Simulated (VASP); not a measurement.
# GaSb (Imm2) in VASP: single point with PBE

Aim: the single point of GaSb with PBE.

Program: VASP 6.6.1. These are calculated values, not measurements. Logs are shortened: lines on timing, memory, paths and dates and some standing lists are left out, and cuts for length are marked.

### Step 1. The cell of the first run

Symmetry: Imm2, No. 44, orthorhombic system. The conventional cell has a = 4.394 Å, b = 4.394 Å, c = 6.214 Å, α = 90.00°, β = 90.00°, γ = 90.00°. Within 3.4 Å of Ga (site symmetry mm2) lie 4 Sb at 2.58 to 2.81 Å. Sb (site symmetry mm2) has 4 Ga at 2.58 to 2.81 Å within 3.4 Å.

### Step 2. Single point, PBE (all Sb atoms moved -0.200 Å, as atom 2 along Cartesian [1 0 0])

INCAR reads:

```
SYSTEM = GaSb
PREC = Accurate
ENCUT = 520
EDIFF = 1E-6
ISMEAR = 0
SIGMA = 0.15
LREAL = .False.
LASPH = .True.
NELM = 100
ALGO = Normal
ISIF = 2
LWAVE = .False.
LCHARG = .False.
GGA = PE
NBANDS = 16
```

KPOINTS reads:

```
regular mesh
0
Gamma
  16 16 16
  0 0 0
```

POSCAR reads:

```
GaSb
1.0
    0.0000000000      3.1069206316      3.1069206316
    3.1069206316      0.0000000000      3.1069206316
    3.1069206316      3.1069206316      0.0000000000
Ga Sb
1 1
Direct
    0.0000000000      0.0000000000      0.0000000000
    0.7821862100      0.7178137900      0.7178137900
```

Potentials or basis: VASP PAW PBE potentials, release 64 (Ga_d, Sb).

Command:

```bash
$ cat potpaw_PBE.64/Ga_d/POTCAR potpaw_PBE.64/Sb/POTCAR > POTCAR
$ mpirun -np 1 vasp_std > vasp.out
```

OUTCAR:

```text
SYSTEM = GaSb
   PREC = Accurate
   ENCUT = 520
   EDIFF = 1E-6
   ISMEAR = 0
   LREAL = .False.
   LASPH = .True.
   NELM = 100
   ISIF = 2
   GGA = PE

 ion  position               nearest neighbor table
   1  0.000  0.000  0.000-   2 2.58   2 2.58   2 2.81   2 2.81
   2  0.782  0.718  0.718-   1 2.58   1 2.58   1 2.81   1 2.81

  LATTYP: Found a face centered cubic cell.
 ALAT       =     6.2138412632

  Lattice vectors:

 A1 = (   0.0000000000,   3.1069206316,   3.1069206316)
 A2 = (   3.1069206316,   0.0000000000,   3.1069206316)
 A3 = (   3.1069206316,   3.1069206316,   0.0000000000)

Analysis of symmetry for initial positions (statically):
=====================================================================
 Subroutine PRICEL returns:
 Original cell was already a primitive cell.

 Routine SETGRP: Setting up the symmetry group for a
 face centered cubic supercell.

 Subroutine GETGRP returns: Found  4 space group operations
 (whereof  4 operations were pure point group operations)
 out of a pool of 48 trial point group operations.

The static configuration has the point symmetry C_2v.

Analysis of symmetry for dynamics (positions and initial velocities):
=====================================================================
 Subroutine PRICEL returns:
 Original cell was already a primitive cell.

 Routine SETGRP: Setting up the symmetry group for a
 face centered cubic supercell.

 Subroutine GETGRP returns: Found  4 space group operations
 (whereof  4 operations were pure point group operations)
 out of a pool of 48 trial point group operations.

The dynamic configuration has the point symmetry C_2v.

 Subroutine INISYM returns: Found  4 space group operations
 (whereof  4 operations are pure point group operations),
 and found     1 'primitive' translations

----------------------------------------------------------------------------------------

                                     Primitive cell

  volume of cell :      59.9819

  direct lattice vectors                    reciprocal lattice vectors
     0.000000000  3.106920632  3.106920632    -0.160931050  0.160931050  0.160931050
     3.106920632  0.000000000  3.106920632     0.160931050 -0.160931050  0.160931050
     3.106920632  3.106920632  0.000000000     0.160931050  0.160931050 -0.160931050

  length of vectors
     4.393849294  4.393849294  4.393849294     0.278740755  0.278740755  0.278740755

  position of ions in fractional coordinates (direct lattice)
     0.000000000  0.000000000  0.000000000
     0.782186210  0.717813790  0.717813790

  ion indices of the primitive-cell ions
   primitive index   ion index
                 1           1
                 2           2

----------------------------------------------------------------------------------------

 KPOINTS: regular mesh

Automatic generation of k-mesh.
 Grid dimensions read from file:
 generate k-points for:   16   16   16

 Generating k-lattice:

  Cartesian coordinates                     Fractional coordinates (reciprocal lattice)
    -0.010058191  0.010058191  0.010058191     0.062500000  0.000000000  0.000000000
     0.010058191 -0.010058191  0.010058191     0.000000000  0.062500000  0.000000000
     0.010058191  0.010058191 -0.010058191     0.000000000  0.000000000  0.062500000

  Length of vectors
     0.017421297  0.017421297  0.017421297

  Shift w.r.t. Gamma in fractional coordinates (k-lattice)
     0.000000000  0.000000000  0.000000000

 Subroutine IBZKPT returns following result:
 ===========================================

 Found    621 irreducible k-points:

 Following reciprocal coordinates:
            Coordinates               Weight
  0.000000  0.000000  0.000000      1.000000
  0.062500  0.000000  0.000000      4.000000
  0.000000  0.062500  0.000000      4.000000
  0.125000  0.000000  0.000000      4.000000
  0.000000  0.125000  0.000000      4.000000
  0.187500  0.000000  0.000000      4.000000
[... 16 lines left out ...]
  0.062500 -0.062500 -0.062500      4.000000
  0.187500  0.062500  0.000000      8.000000
 [... further k-points ...]
   k-points           NKPTS =    621   k-points in BZ     NKDIM =    621   number of bands    NBANDS=     16
   number of dos      NEDOS =    301   number of ions     NIONS =      2
   total plane-waves  NPLWV =  46656
   dimension x,y,z NGX =    36 NGY =   36 NGZ =   36
   dimension x,y,z NGXF=    72 NGYF=   72 NGZF=   72
   ions per type =               1   1
   NGX,Y,Z   is equivalent  to a cutoff of  13.62, 13.62, 13.62 a.u.
   NGXF,Y,Z  is equivalent  to a cutoff of  27.24, 27.24, 27.24 a.u.
 SYSTEM =  GaSb
   PREC   = accura    normal or accurate (medium, high low for compatibility)
   ISTART =      0    job   : 0-new  1-cont  2-samecut
   ICHARG =      2    charge: 1-file 2-atom 10-const
   ISPIN  =      1    spin polarized calculation?
   LNONCOLLINEAR =      F non collinear calculations
   LSORBIT =      F    spin-orbit coupling
   LASPH  =      T    aspherical Exc in radial PAW
   ENCUT  =  520.0 eV  38.22 Ry    6.18 a.u.   8.17  8.17  8.17*2*pi/ulx,y,z
   NELM   =    100;   NELMIN=  2; NELMDL= -5     # of ELM steps
   EDIFF  = 0.1E-05   stopping-criterion for ELM
   LREAL  =      F    real-space projection
   EDIFFG = 0.1E-04   stopping-criterion for IOM
   NSW    =      0    number of steps for IOM
   IBRION =     -1    ionic relax: 0-MD 1-quasi-New 2-CG
   NFREE  =      0    steps in history (QN), initial steepest desc. (CG)
   ISIF   =      2    stress and relaxation
   ISYM   =      2    0-nonsym 1-usesym 2-fastsym
   POTIM  = 0.5000    time-step for ionic-motion
   TEBEG  =    0.0;   TEEND  =   0.0 temperature during run
   PSTRESS=    0.0 pullay stress
   NELECT =      18.0000    total number of electrons
   NUPDOWN=      -1.0000    fix difference up-down
   EMIN   =  10.00;   EMAX   =-10.00  energy-range for DOS
   EFERMI =   0.00;   METHOD = LEGACY
   ISMEAR =     0;   SIGMA  =   0.15  broadening in eV -4-tet -1-fermi 0-gaus
   EFERMI_NEDOS =   21; number of points for ismear=-14 and -15
   IALGO  =     38    algorithm
   IMIX   =      4    mixing-type and parameters
     AMIX     =   0.40;   BMIX     =  1.00
     AMIX_MAG =   1.60;   BMIX_MAG =  1.00
  volume/ion in A,a.u.               =      29.99       202.39
  Fermi-wavevector in a.u.,A,eV,Ry     =   1.096038  2.071211 16.344661  1.201299
  Thomas-Fermi vector in A             =   2.232372
   LORBIT       =      0    0 simple, 1 ext, 2 COOP (PROOUT), +10 PAW based schemes
   GGA     = PE    functional components
   LHFCALC =     F    Hartree Fock is set to
   AEXX    =    0.0000 exact exchange contribution
   IVDW    =     0    specifies the selected vdW correction
   LEPSILON=     F    determine dielectric tensor
   LRPA    =     F    only Hartree local field effects (RPA)
 non-spin polarized calculation
 Gauss-broadening in eV      SIGMA  =   0.15
  energy-cutoff  :      520.00
  volume of cell :       59.98
 maximum number of plane-waves:      1639
 NGX is ok and might be reduce to    36
   NGX = 17   NGY = 17   NGZ = 17

 number of electron      17.9999991 magnetization

 Free energy of the ion-electron system (eV)
  ---------------------------------------------------
  ext. energy  EPLUGINS =         0.00000000
  ---------------------------------------------------
  free energy    TOTEN  =        -7.23129252 eV

  energy without entropy =       -7.23058491  energy(sigma->0) =       -7.23093871

 E-fermi :   4.6810     XC(G=0):  -8.8916

 val. band max:        4.6286021526   @ k =   0.0000   0.0625   0.0625
 cond. band min:       4.6902447329   @ k =   0.3125   0.0000   0.0000
 fundamental gap:      0.0616425803
 Fermi energy:         4.6809961462

 k-point     1 :       0.0000    0.0000    0.0000
  band No.  band energies     occupation
      1     -10.6138      2.00000
      2     -10.6121      2.00000
      3     -10.5887      2.00000
      4     -10.5579      2.00000
      5     -10.5566      2.00000
      6      -6.7829      2.00000
[... 8 lines left out ...]
     15      12.8945      0.00000
     16      12.9393      0.00000

 k-point     2 :       0.0625    0.0000    0.0000
  band No.  band energies     occupation
      1     -10.6134      2.00000
      2     -10.6126      2.00000
      3     -10.5888      2.00000
      4     -10.5579      2.00000
      5     -10.5566      2.00000
      6      -6.7468      2.00000
[... 8 lines left out ...]
     15      12.6215      0.00000
     16      12.6218      0.00000

 k-point     3 :       0.0000    0.0625    0.0000
  band No.  band energies     occupation
      1     -10.6157      2.00000
      2     -10.6101      2.00000
      3     -10.5883      2.00000
      4     -10.5580      2.00000
      5     -10.5567      2.00000
      6      -6.7437      2.00000
[... 8 lines left out ...]
     15      12.4924      0.00000
     16      12.6037      0.00000

 k-point     4 :       0.1250    0.0000    0.0000
  band No.  band energies     occupation
      1     -10.6141      2.00000
      2     -10.6123      2.00000
      3     -10.5890      2.00000
      4     -10.5578      2.00000
      5     -10.5567      2.00000
      6      -6.6403      2.00000
[... 8 lines left out ...]
     15      12.2212      0.00000
     16      12.2722      0.00000
[... 324 lines left out ...]
 k-point    22 :       0.0625    0.0000    0.1250
  band No.  band energies     occupation
      1     -10.6184      2.00000
      2     -10.6067      2.00000
      3     -10.5879      2.00000
      4     -10.5581      2.00000
      5     -10.5569      2.00000
      6      -6.6407      2.00000
[... 8 lines left out ...]
     15      11.6371      0.00000
     16      12.6753      0.00000

 k-point    23 :       0.0625   -0.0625   -0.0625
  band No.  band energies     occupation
      1     -10.6155      2.00000
      2     -10.6119      2.00000
      3     -10.5874      2.00000
      4     -10.5584      2.00000
      5     -10.5564      2.00000
      6      -6.6477      2.00000
[... 8 lines left out ...]
     15      11.7441      0.00000
     16      12.7561      0.00000

 k-point    24 :       0.1875    0.0625    0.0000
  band No.  band energies     occupation
      1     -10.6169      2.00000
      2     -10.6094      2.00000
      3     -10.5895      2.00000
      4     -10.5579      2.00000
      5     -10.5568      2.00000
      6      -6.5005      2.00000
[... 8 lines left out ...]
     15      11.6899      0.00000
     16      12.6097      0.00000

 [... further k-points ...]
[... 5 lines left out ...]
  --------------------------------------------------------------------------------------
  -------------------------------------------------------------------------------------
  Total        0.0982319      0.4101402      0.4101402     -0.0000000     -1.2689169      0.0000000
  in kB        2.6238727     10.9552544     10.9552544     -0.0000000    -33.8940370      0.0000000
  external PRESSURE =       8.1781272 kB  Pullay stress =       0.0000000 kB

 VOLUME and BASIS-vectors are now :
 -----------------------------------------------------------------------------
  energy-cutoff  :      520.00
  volume of cell :       59.98
      direct lattice vectors                 reciprocal lattice vectors
     0.000000000  3.106920632  3.106920632    -0.160931050  0.160931050  0.160931050
     3.106920632  0.000000000  3.106920632     0.160931050 -0.160931050  0.160931050
     3.106920632  3.106920632  0.000000000     0.160931050  0.160931050 -0.160931050

 POSITION                                       TOTAL-FORCE (eV/Angst)
 -----------------------------------------------------------------------------------
      0.00000      0.00000      0.00000        -1.401231      0.000000      0.000000
      4.46038      4.66038      4.66038         1.401231      0.000000      0.000000
 -----------------------------------------------------------------------------------
    total drift:                               -0.000355     -0.000001     -0.000001

  FREE ENERGIE OF THE ION-ELECTRON SYSTEM (eV)
  ---------------------------------------------------
  free  energy   TOTEN  =        -7.2312925195 eV

  energy  without entropy=       -7.2305849052  energy(sigma->0) =       -7.23093871
```

Run time: 7.1 min. Hardware: 1 thread of Intel Xeon Platinum 8259CL at 2.50GHz (Skylake/Cascade Lake), shared host; peak memory 0.7 GiB.

Results:

```yaml
Free_energy: -7.2313 eV
Pressure: 0.8 GPa
Largest_force: 1.401 eV/Å
Band_gap_on_the_k_mesh: zero (band 9 reaches 4.84 eV, above the bottom of band 10 at 4.46 eV)
```

Forces on the atoms (eV/Å):
```
Ga  -1.401  0.000  0.000
Sb   1.401  0.000  0.000
```

Levels at points of the mesh, in eV from the Fermi level:
```tsv
k point	band 7	band 8	band 9	band 10	band 11	band 12
(0.00, 0.00, 0.00)	-0.90	-0.58	-0.19	0.22	2.17	2.44
(0.50, 0.00, 0.00)	-6.02	-1.79	-1.01	-0.22	2.83	3.87
(0.00, 0.50, 0.00)	-6.83	-1.63	-0.99	0.28	3.06	4.10
(0.50, 0.50, 0.00)	-6.96	-2.65	-2.64	0.65	1.00	8.15
(0.00, 0.50, 0.50)	-6.74	-2.94	-2.51	0.35	1.35	7.79
```

Caveat: the cell differs from its parent crystal (all Sb atoms moved -0.200 Å, as atom 2 along Cartesian [1 0 0]); spin-orbit coupling is left out, which moves the levels of the heavy elements; forces of over 1 eV/Å act on the atoms, so gaps and moduli don't describe the material at rest.
